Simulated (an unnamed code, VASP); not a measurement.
**Ta2C in VASP and in the unnamed code**

```xyz
3
Lattice="3.0334 0.0000 0.0000 -1.5167 2.6270 0.0000 0.0000 0.0000 4.8227" Properties=species:S:1:pos:R:3 pbc="T T T"
Ta    0.0000    1.7513    1.2351
Ta    1.5167    0.8757    3.5876
C     0.0000    0.0000    0.0000
```

Change from the starting cell: equal strain along all axes, cell held, atoms relaxed: -2.0 %.

Alike in both runs: functional PBEsol; k mesh 18 × 18 × 10; occupations gaussian, width 0.1 eV; no spin polarisation.

The unnamed code relaxed the structure, and its values are those at the end. VASP's run is a single point on that final structure, the one shown.

|  | VASP | unnamed code |
| --- | --- | --- |
| version | VASP 6.6.1 | unnamed code |
| potentials or method | VASP PAW PBE potentials, release 64 (Ta_sv_GW, C) | scalar-relativistic, plane waves, PAW |
| plane-wave cutoff (eV) | 700 | 420 |
| valence electrons in the cell | 30 | 30 |

The unnamed code gave:

```
gap on the k mesh at the Fermi level (eV) : none
pressure (GPa)                            : 18.7
rms of the force components (eV/Å)        : 0.001
```

Q: Estimate VASP's values.

A: gap on the k mesh at the Fermi level (eV): none; pressure (GPa): 18.8; rms of the force components (eV/Å): 0.023.

VASP's potentials were made for PBE, not for PBEsol. A gap of «none» marks a metal or a gap that the smearing closes. With one functional, cell and mesh, what is left measures potentials, basis and numerics. The unnamed code's warnings: stress scf threshold loose.

Neither program's run includes spin-orbit coupling.

Cost of the runs:

|  | VASP | unnamed code |
| --- | --- | --- |
| wall time | not given | 16 s |
| run on | 1 core | 1 thread |
| processor | Intel Xeon 6975P-C (Granite Rapids) | Intel Xeon 6975P-C (Granite Rapids) |
| launch command | `mpirun -np 1 vasp_std > vasp.out` | `dft run input.yaml --threads 1 --pin off --max-ram 2560MiB --backend cpu --events-out ev --progress --plain --runs-dir out` |

Each run was timed once on a shared host, so it is rough. The unnamed code's time covers its whole relaxation, of 3 steps. The unnamed code was a development build. These times show the scale of the cost.
